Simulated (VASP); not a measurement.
Here is a VASP 6.6.1 calculation.

File INCAR:

```
SYSTEM = PbO
PREC = Accurate
ENCUT = 600
EDIFF = 1E-6
ISMEAR = 0
SIGMA = 0.01
LREAL = .FALSE.
LASPH = .TRUE.
NELM = 120
ALGO = Normal
ISIF = 2
LWAVE = .FALSE.
LCHARG = .FALSE.
GGA = PE
NBANDS = 28
GGA_COMPAT = .FALSE.
```

File KPOINTS:

```
Automatic mesh
0
G
  3 3 2
  0 0 0
```

POSCAR

```
PbO
1.0
    4.1968627369      0.0000000000      0.0000000000
   -2.0984313684      3.6345897463      0.0000000000
    0.0000000000      0.0000000000      5.6222893323
Pb O
2 2
Direct
    0.3333333333      0.6666666667     -0.0195315470
    0.6666666667      0.3333333333      0.4804684530
    0.3333333333      0.6666666667      0.3945315470
    0.6666666667      0.3333333333      0.8945315470
```

Potentials or basis: VASP PAW PBE potentials, release 64 (Pb_d, O).

Launch:

```console
$ cat potpaw_PBE.64/Pb_d/POTCAR potpaw_PBE.64/O/POTCAR > POTCAR
$ mpirun -np 1 vasp_std > vasp.out
```

**Question.** What does it give for the band gap on the k mesh?

**Answer.** 2.04 eV (least direct gap 2.07 eV).

**Question.** Estimate the pressure.

**Answer.** 2.6 GPa.

Forces on the atoms (eV/Å):
```
Pb   0.000  0.000  0.018
Pb   0.000  0.000  0.018
O    0.000  0.000 -0.018
O    0.000  0.000 -0.018
```

Caveat: the k points lie up to 0.58 Å⁻¹ apart; the structure was generated, so it needn't be the stable form of PbO; spin-orbit coupling is left out, which moves the levels of the heavy elements. A k mesh can miss the band edges.

Cost: the PBE single point behind this (4 atoms in its input) took 31 s of wall time on one MPI rank of Intel Xeon (Emerald Rapids). The host was shared with other jobs, which can slow a run.
